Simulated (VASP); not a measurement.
Runs of VASP 6.6.1 on Pd. The structure is that of space group Fm-3m (No. 225), or close to it. The cells are those of the table. 

```tsv
cell	gap on the mesh (eV)	pressure (GPa)
a = 2.765 Å, angles 60.0°, 1 atom	none	0.6
a = 2.383 Å, angles 60.0°, 1 atom	none	(a)
a = 2.650 Å, angles 60.0°, 1 atom	none	34.8
a = 2.567 Å, angles 60.0°, 1 atom	none	77.8
```

Alike in all rows: task single point; level r2SCAN; potentials or basis VASP PAW PBE potentials, release 64 (Pd); no spin polarisation; k mesh 19 × 19 × 19; cutoff (eV) 550; smearing fermi-dirac 0.08 eV.

Task: Estimate the missing entries.

Result: (a) 276.3.

Caveats: the PAW data sets were made with another functional, which shifts forces and pressure a little; the cell stands under pressure (at least some runs).

A k mesh can miss the band edges, and the runs leave out spin-orbit coupling on Pd.

A gap of «none» marks levels without a gap at the run's occupations.

Cost: 4 timed runs behind this (r2SCAN single point) needed 64 s to 4 min of wall time each, on one MPI rank of Intel Xeon (Emerald Rapids) or Intel Xeon 8481C. Launch command: `mpirun -np 1 vasp_std > vasp.out`. The hosts were shared, so the times are rough.
